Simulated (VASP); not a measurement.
# Si (R-3m) in VASP: single point with HSE06

Aim: the single point of Si with HSE06.

All numbers are computed with VASP 6.6.1; they aren't measurements. Logs are shortened: lines on timing, memory, paths and dates and some standing lists are left out, and cuts for length are marked.

### Step 1. The cell of the first run

It takes space group R-3m (No. 166, trigonal). Conventional cell: a = 3.828 Å, b = 3.828 Å, c = 9.595 Å, α = 90.00°, β = 90.00°, γ = 120.00°. Within 3.1 Å of Si (site symmetry 3m) lie 4 Si at 2.36 to 2.38 Å.

### Step 2. Single point, HSE06

POSCAR

```
Si
1.0
    0.0421007465      2.7487595694      2.7487595694
    2.7487595694      0.0421007465      2.7487595694
    2.7487595694      2.7487595694      0.0421007465
Si
2
Direct
    0.0009615957      0.0009615957      0.0009615957
    0.2490384043      0.2490384043      0.2490384043
```

INCAR.step1

```
SYSTEM = Si
PREC     = Accurate       ! precision mode
ENCUT    = 520            ! plane-wave cutoff, eV
EDIFF    = 1E-5           ! SCF threshold, eV
ISMEAR   = 0              ! smearing method
SIGMA    = 0.01           ! smearing width, eV
LREAL    = .False.        ! projectors in reciprocal space
LASPH    = .True.         ! aspherical terms in the spheres
NELM     = 100            ! most SCF steps
ALGO     = Normal         ! electronic algorithm
ISIF     = 2              ! what is computed and relaxed
LWAVE    = .True.         ! write WAVECAR
LCHARG   = .False.        ! write CHGCAR
NBANDS   = 11             ! bands
GGA      = PE             ! functional
KPAR     = 2
```

INCAR.step2

```
SYSTEM = Si
PREC     = Accurate       ! precision mode
ENCUT    = 520            ! plane-wave cutoff, eV
EDIFF    = 1E-7           ! SCF threshold, eV
ISMEAR   = 0              ! smearing method
SIGMA    = 0.01           ! smearing width, eV
LREAL    = .False.        ! projectors in reciprocal space
LASPH    = .True.         ! aspherical terms in the spheres
NELM     = 100            ! most SCF steps
ALGO     = Normal         ! electronic algorithm
ISIF     = 2              ! what is computed and relaxed
LWAVE    = .False.        ! write WAVECAR
LCHARG   = .False.        ! write CHGCAR
GGA      = PE             ! functional
LHFCALC  = .True.         ! exact exchange
HFSCREEN = 0.2079         ! screening, 1/A
PRECFOCK = Normal       
NBANDS   = 11             ! bands
ISTART   = 1            
KPAR     = 2
```

KPOINTS

```
regular mesh
0
Gamma
  8 8 8
  0 0 0
```

Potentials or basis: VASP PAW PBE potentials, release 64 (Si).

Command:

```console
$ cat potpaw_PBE.64/Si/POTCAR > POTCAR
$ cp INCAR.step1 INCAR
$ mpirun -np 2 vasp_std > vasp.out
$ cp INCAR.step2 INCAR
$ mpirun -np 2 vasp_std > vasp.out
```

OUTCAR:

```text
SYSTEM = Si
   PREC = Accurate
   ENCUT = 520
   EDIFF = 1E-7
   ISMEAR = 0
   LREAL = .False.
   LASPH = .True.
   NELM = 100
   ISIF = 2
   GGA = PE
   LHFCALC = .True.
   HFSCREEN = 0.2079
   PRECFOCK = Normal
   ISTART = 1

 ion  position               nearest neighbor table
   1  0.001  0.001  0.001-   2 2.36   2 2.36   2 2.36   2 2.38
   2  0.249  0.249  0.249-   1 2.36   1 2.36   1 2.36   1 2.38

  LATTYP: Found a trigonal (rhomboedric) cell.
 ALAT       =     3.8875610366
 COS(alpha) =     0.5152558345

  Lattice vectors:

 A1 = (   0.0421007465,   2.7487595694,   2.7487595694)
 A2 = (   2.7487595694,   0.0421007465,   2.7487595694)
 A3 = (   2.7487595694,   2.7487595694,   0.0421007465)

Analysis of symmetry for initial positions (statically):
=====================================================================
 Subroutine PRICEL returns:
 Original cell was already a primitive cell.

 Routine SETGRP: Setting up the symmetry group for a
 trigonal (rhombohedral) supercell.

 Subroutine GETGRP returns: Found 12 space group operations
 (whereof  6 operations were pure point group operations)
 out of a pool of 12 trial point group operations.

The static configuration has the point symmetry C_3v.
 The point group associated with its full space group is D_3d.

Analysis of symmetry for dynamics (positions and initial velocities):
=====================================================================
 Subroutine PRICEL returns:
 Original cell was already a primitive cell.

 Routine SETGRP: Setting up the symmetry group for a
 trigonal (rhombohedral) supercell.

 Subroutine GETGRP returns: Found 12 space group operations
 (whereof  6 operations were pure point group operations)
 out of a pool of 12 trial point group operations.

The dynamic configuration has the point symmetry C_3v.
 The point group associated with its full space group is D_3d.

 Subroutine INISYM returns: Found 12 space group operations
 (whereof  6 operations are pure point group operations),
 and found     1 'primitive' translations

----------------------------------------------------------------------------------------

                                     Primitive cell

  volume of cell :      40.5833

  direct lattice vectors                    reciprocal lattice vectors
     0.042100747  2.748759569  2.748759569    -0.186133532  0.183325667  0.183325667
     2.748759569  0.042100747  2.748759569     0.183325667 -0.186133532  0.183325667
     2.748759569  2.748759569  0.042100747     0.183325667  0.183325667 -0.186133532

  length of vectors
     3.887561037  3.887561037  3.887561037     0.319158725  0.319158725  0.319158725

  position of ions in fractional coordinates (direct lattice)
     0.000961596  0.000961596  0.000961596
     0.249038404  0.249038404  0.249038404

  ion indices of the primitive-cell ions
   primitive index   ion index
                 1           1
                 2           2

----------------------------------------------------------------------------------------

 KPOINTS: regular mesh

Automatic generation of k-mesh.
 Grid dimensions read from file:
 generate k-points for:    8    8    8

 Generating k-lattice:

  Cartesian coordinates                     Fractional coordinates (reciprocal lattice)
    -0.023266692  0.022915708  0.022915708     0.125000000  0.000000000 -0.000000000
     0.022915708 -0.023266692  0.022915708     0.000000000  0.125000000 -0.000000000
     0.022915708  0.022915708 -0.023266692     0.000000000  0.000000000  0.125000000

  Length of vectors
     0.039894841  0.039894841  0.039894841

  Shift w.r.t. Gamma in fractional coordinates (k-lattice)
     0.000000000  0.000000000  0.000000000

 Subroutine IBZKPT returns following result:
 ===========================================

 Found     65 irreducible k-points:

 Following reciprocal coordinates:
            Coordinates               Weight
  0.000000  0.000000  0.000000      1.000000
  0.125000  0.000000 -0.000000      6.000000
  0.250000  0.000000 -0.000000      6.000000
  0.375000 -0.000000 -0.000000      6.000000
  0.500000  0.000000 -0.000000      3.000000
  0.125000  0.125000 -0.000000      6.000000
[... 16 lines left out ...]
  0.250000  0.125000  0.125000      6.000000
  0.375000  0.125000  0.125000      6.000000
 [... further k-points ...]
   k-points           NKPTS =     65   k-points in BZ     NKDIM =    512   number of bands    NBANDS=     11
   number of dos      NEDOS =    301   number of ions     NIONS =      2
   total plane-waves  NPLWV =  27000
   dimension x,y,z NGX =    30 NGY =   30 NGZ =   30
   dimension x,y,z NGXF=    60 NGYF=   60 NGZF=   60
   ions per type =               2
   NGX,Y,Z   is equivalent  to a cutoff of  12.83, 12.83, 12.83 a.u.
   NGXF,Y,Z  is equivalent  to a cutoff of  25.66, 25.66, 25.66 a.u.
 SYSTEM =  Si
   PREC   = accura    normal or accurate (medium, high low for compatibility)
   ISTART =      1    job   : 0-new  1-cont  2-samecut
   ICHARG =      0    charge: 1-file 2-atom 10-const
   ISPIN  =      1    spin polarized calculation?
   LNONCOLLINEAR =      F non collinear calculations
   LSORBIT =      F    spin-orbit coupling
   LASPH  =      T    aspherical Exc in radial PAW
   ENCUT  =  520.0 eV  38.22 Ry    6.18 a.u.   7.23  7.23  7.23*2*pi/ulx,y,z
   NELM   =    100;   NELMIN=  2; NELMDL=  0     # of ELM steps
   EDIFF  = 0.1E-06   stopping-criterion for ELM
   LREAL  =      F    real-space projection
   EDIFFG = 0.1E-05   stopping-criterion for IOM
   NSW    =      0    number of steps for IOM
   IBRION =     -1    ionic relax: 0-MD 1-quasi-New 2-CG
   NFREE  =      0    steps in history (QN), initial steepest desc. (CG)
   ISIF   =      2    stress and relaxation
   ISYM   =      3    0-nonsym 1-usesym 2-fastsym
   POTIM  = 0.5000    time-step for ionic-motion
   TEBEG  =    0.0;   TEEND  =   0.0 temperature during run
   PSTRESS=    0.0 pullay stress
   NELECT =       8.0000    total number of electrons
   NUPDOWN=      -1.0000    fix difference up-down
   EMIN   =  10.00;   EMAX   =-10.00  energy-range for DOS
   EFERMI =   0.00;   METHOD = LEGACY
   ISMEAR =     0;   SIGMA  =   0.01  broadening in eV -4-tet -1-fermi 0-gaus
   EFERMI_NEDOS =   21; number of points for ismear=-14 and -15
   IALGO  =     38    algorithm
   IMIX   =      1    mixing-type and parameters
     AMIX     =   0.40;   BMIX     =  1.00
     AMIX_MAG =   1.60;   BMIX_MAG =  1.00
  volume/ion in A,a.u.               =      20.29       136.93
  Fermi-wavevector in a.u.,A,eV,Ry     =   0.952772  1.800479 12.351032  0.907775
  Thomas-Fermi vector in A             =   2.081366
   LORBIT       =      0    0 simple, 1 ext, 2 COOP (PROOUT), +10 PAW based schemes
   GGA     = PE    functional components
   LHFCALC =     T    Hartree Fock is set to
   PRECFOCK=normal    Normal, Fast or Accurate (Low or Medium for compatibility)
   ENCUT4O =  -1.0   cutoff for four orbital integrals eV
   NKREDX  =     1    reduce k-point grid by
   NKREDY  =     1    reduce k-point grid by
   NKREDZ  =     1    reduce k-point grid by
   AEXX    =    0.2500 exact exchange contribution
   HFSCREEN=    0.2079 screening length (either q_TF or 0.3 A-1)
   HFSCREENC=   0.2079 screening length for correlation (either q_TF or 0.3 A-1)
   ENCUTFOCK=  -1.0 apply spherical cutoff to Coloumb kernel
   IVDW    =     0    specifies the selected vdW correction
   LEPSILON=     F    determine dielectric tensor
   LRPA    =     F    only Hartree local field effects (RPA)
 non-spin polarized calculation
 Gauss-broadening in eV      SIGMA  =   0.01
  energy-cutoff  :      520.00
  volume of cell :       40.58
 maximum number of plane-waves:      1106
 NGX is ok and might be reduce to    30

 number of electron       8.0000000 magnetization

 Free energy of the ion-electron system (eV)
  ---------------------------------------------------
  ext. energy  EPLUGINS =         0.00000000
  ---------------------------------------------------
  free energy    TOTEN  =       -12.54059385 eV

  energy without entropy =      -12.54059385  energy(sigma->0) =      -12.54059385

 E-fermi :   5.5152     XC(G=0):  -7.8098

 val. band max:        5.4163063560   @ k =   0.0000   0.0000   0.0000
 cond. band min:       6.5351649513   @ k =   0.3750   0.3750  -0.0000
 fundamental gap:      1.1188585952
 Fermi energy:         5.5151852303

 k-point     1 :       0.0000    0.0000    0.0000
  band No.  band energies     occupation
      1      -7.8524      2.00000
      2       5.1925      2.00000
      3       5.4163      2.00000
      4       5.4163      2.00000
      5       8.3992      0.00000
      6       8.7488      0.00000
      7       8.7488      0.00000
      8       9.5649      0.00000
      9      14.0810      0.00000
     10      14.1168      0.00000
     11      14.1168      0.00000

 k-point     2 :       0.1250    0.0000   -0.0000
  band No.  band energies     occupation
      1      -7.6259      2.00000
      2       3.7133      2.00000
      3       4.9259      2.00000
      4       5.1028      2.00000
      5       8.4687      0.00000
      6       8.9847      0.00000
      7       9.1992      0.00000
      8      10.9631      0.00000
      9      13.5335      0.00000
     10      13.6079      0.00000
     11      14.9536      0.00000

 k-point     3 :       0.2500    0.0000   -0.0000
  band No.  band energies     occupation
      1      -6.9640      2.00000
      2       1.1306      2.00000
      3       4.4275      2.00000
      4       4.5671      2.00000
      5       7.9730      0.00000
      6       9.5427      0.00000
      7       9.7333      0.00000
      8      13.1187      0.00000
      9      13.5311      0.00000
     10      13.6305      0.00000
     11      15.1865      0.00000
[... 267 lines left out ...]
 k-point    23 :       0.2500    0.1250    0.1250
  band No.  band energies     occupation
      1      -7.2702      2.00000
      2       2.3840      2.00000
      3       3.6291      2.00000
      4       5.0912      2.00000
      5       9.2649      0.00000
      6       9.3512      0.00000
      7       9.4484      0.00000
      8      11.7512      0.00000
      9      12.6949      0.00000
     10      14.3012      0.00000
     11      15.9481      0.00000

 k-point    24 :       0.3750    0.1250    0.1250
  band No.  band energies     occupation
      1      -6.4861      2.00000
      2       0.3483      2.00000
      3       2.7648      2.00000
      4       4.5462      2.00000
      5       8.8020      0.00000
      6       9.9193      0.00000
      7       9.9355      0.00000
      8      12.7668      0.00000
      9      12.9006      0.00000
     10      15.9574      0.00000
     11      16.2775      0.00000

 [... further k-points ...]

------------------------ aborting loop because EDIFF is reached ----------------------------------------

  FORCE on cell =-STRESS in cart. coord.  units (eV):
  Direction    XX          YY          ZZ          XY          YZ          ZX
  --------------------------------------------------------------------------------------
  -------------------------------------------------------------------------------------
  Total       -0.2932056     -0.2932056     -0.2932056     -0.3149612     -0.3149612     -0.3149612
  in kB      -11.5753975    -11.5753975    -11.5753975    -12.4342807    -12.4342807    -12.4342807
  external PRESSURE =     -11.5753975 kB  Pullay stress =       0.0000000 kB

 VOLUME and BASIS-vectors are now :
 -----------------------------------------------------------------------------
  energy-cutoff  :      520.00
  volume of cell :       40.58
      direct lattice vectors                 reciprocal lattice vectors
     0.042100747  2.748759569  2.748759569    -0.186133532  0.183325667  0.183325667
     2.748759569  0.042100747  2.748759569     0.183325667 -0.186133532  0.183325667
     2.748759569  2.748759569  0.042100747     0.183325667  0.183325667 -0.186133532

 POSITION                                       TOTAL-FORCE (eV/Angst)
 -----------------------------------------------------------------------------------
      0.00533      0.00533      0.00533        -0.008678     -0.008678     -0.008678
      1.37958      1.37958      1.37958         0.008678      0.008678      0.008678
 -----------------------------------------------------------------------------------
    total drift:                                0.000000      0.000000      0.000000

  FREE ENERGIE OF THE ION-ELECTRON SYSTEM (eV)
  ---------------------------------------------------
  free  energy   TOTEN  =       -12.5405938503 eV

  energy  without entropy=      -12.5405938503  energy(sigma->0) =      -12.54059385
```

Wall time 48 min (2 MPI ranks of Intel Xeon Platinum 8259CL at 2.50GHz (Skylake/Cascade Lake), shared host); peak memory 0.3 GiB.

What came out:

```yaml
Free_energy: -12.5406 eV
Pressure: -1.2 GPa
Largest_force: 0.015 eV/Å
Band_gap_on_the_k_mesh: 1.12 eV (least direct gap 2.98 eV)
```

Forces in eV/Å, atoms in the order of the input:
```
Si  -0.009 -0.009 -0.009
Si   0.009  0.009  0.009
```

Stress tensor (GPa, compression positive):
```
-1.16 -1.24 -1.24
-1.24 -1.16 -1.24
-1.24 -1.24 -1.16
```

Caveat: the PAW data sets were made with another functional, which shifts forces and pressure a little.
